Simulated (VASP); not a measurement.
Wanted: the native input for a VASP 6.6.1 run.

```yaml
Task: single point
Functional: LDA
Potentials_or_basis: VASP PAW LDA potentials, release 64 (Y_sv, H, Se)
Cutoff: 500 eV
k_mesh: 4 × 4 × 3
Occupations: gaussian, width 0.01 eV
Spin: no spin polarisation
Dipole_correction: no
Further_INCAR_settings: ALGO = Normal; EDIFF = 1e-06; NBANDS = 16
```

The structure of YHSe lies in POSCAR:

```
YHSe
1.0
    3.8409310000      0.0000000000      0.0000000000
   -1.9204660000      3.3263440000      0.0000000000
    0.0000000000      0.0000000000      3.9155500000
Y H Se
1 1 1
Direct
    0.0000000000      0.0000000000      0.0000000000
    0.3483333333      0.6666666667      0.0000000000
    0.6666666667      0.3333333333      0.5000000000
```

One way to write it, as run:

INCAR

```
SYSTEM = YHSe
PREC = Accurate
ENCUT = 500
EDIFF = 1E-6
ISMEAR = 0
SIGMA = 0.01
LREAL = .FALSE.
LASPH = .TRUE.
NELM = 120
ALGO = Normal
ISIF = 2
LWAVE = .FALSE.
LCHARG = .FALSE.
NBANDS = 16
GGA_COMPAT = .FALSE.
```

KPOINTS

```
regular mesh
0
G
  4 4 3
  0 0 0
```

Potentials or basis: VASP PAW LDA potentials, release 64 (Y_sv, H, Se).

Run with:

```console
$ cat potpaw_LDA.64/Y_sv/POTCAR potpaw_LDA.64/H/POTCAR potpaw_LDA.64/Se/POTCAR > POTCAR
$ mpirun -np 1 vasp_std > vasp.out
```

Results of the run:

```
Pressure               : -5.2 GPa
Largest force          : 0.228 eV/Å
Band gap on the k mesh : 1.64 eV, indirect (least direct gap 2.18 eV)
```

Caveat: the k points lie up to 0.53 Å⁻¹ apart.

It took 8.7 s on 1 thread of AMD EPYC 9R45 96-Core Processor (Zen 5), on a shared host, peak memory 0.14 GiB.
